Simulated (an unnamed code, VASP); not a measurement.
# One calculation of Li2CaO2, two programs

INCAR

```
PREC = Accurate
ENCUT = 600
EDIFF = 1E-6
ISMEAR = 0
SIGMA = 0.02
LREAL = False
LASPH = True
NELM = 100
ALGO = Normal
ISIF = 3
LWAVE = False
LCHARG = False
GGA = PE
IBRION = 2
NSW = 100
EDIFFG = -0.01
```

The input KPOINTS:

```
Automatic mesh
0
Gamma
  12 12 4
```

Contents of POSCAR:

```
Li2CaO2
1.0
    3.3597039113      0.0000000000      0.0000000000
   -1.6798519557      2.9095889364      0.0000000000
    0.0000000000      0.0000000000      5.4717747976
Li Ca O
2 1 2
Direct
    0.3333333333      0.6666666667      0.8839502270
    0.6666666667      0.3333333333      0.1160497730
    0.0000000000      0.0000000000      0.5000000000
    0.3333333333      0.6666666667      0.2437330843
    0.6666666667      0.3333333333      0.7562669157
```

Input for the unnamed code:

```yaml
crystal:
  lattice:
    - [3.3597039113, 0.0, 0.0]
    - [-1.6798519557, 2.9095889364, 0.0]
    - [0.0, 0.0, 5.4717747976]
  atoms:
    - { symbol: Li, position: [0.3333333333, 0.6666666667, 0.883950227] }
    - { symbol: Li, position: [0.6666666667, 0.3333333333, 0.116049773] }
    - { symbol: Ca, position: [0.0, 0.0, 0.5] }
    - { symbol: O, position: [0.3333333333, 0.6666666667, 0.2437330843] }
    - { symbol: O, position: [0.6666666667, 0.3333333333, 0.7562669157] }
basis:
  ecutwfc: 420
kpoints:
  mp_grid: { grid: [12, 12, 4] }
hamiltonian:
  xc: pbe
scf:
  occupations: { method: gaussian, width: 0.02 }
output:
  forces: true
  stress: true
  eigenvalues: true
  write_density: true
  write_potential: true
  elf: true
  volumetric_format: npy
relax:
  adjacent_minimum: "off"
  f_tol: 0.01
  max_steps: 80
  cell: { stress_tol: 0.05 }
```

Alike in both runs: task relaxation of cell and atoms; functional PBE; k mesh 12 × 12 × 4; occupations gaussian, width 0.02 eV; no spin polarisation.

```csv
,VASP,unnamed code
version,VASP 6.6.1,unnamed code
potentials or method,"VASP PAW PBE potentials, release 64 (Li_sv, Ca_sv, O)","scalar-relativistic, plane waves, PAW"
plane-wave cutoff (eV),600,420
valence electrons in the cell,28,28
```

```csv
,VASP,unnamed code,unnamed code less VASP
"gap on the k mesh at the Fermi level, each at its own relaxed structure (eV)",4.65,4.67,+0.019
relaxed volume (Å³/atom),10.71,10.70,-0.011
relaxed length of the cell vector where the two differ most in proportion (Å),5.475,5.472,-0.0031
```

Noted on VASP's run: the cutoff is under 1.25 times that of the potentials, so the pressure is a little rough.

How long it took:

- unnamed code: 7.2 s of wall time on 1 thread of an Arm Neoverse V2, started by `dft run input.yaml --threads 1 --pin off --max-ram 2048MiB --backend cpu --events-out ev --progress --plain --runs-dir out`.

Each time is that of a single run on a host shared with other jobs, which can slow it. The unnamed code's time covers its whole relaxation, of 2 steps. The unnamed code was a development build.
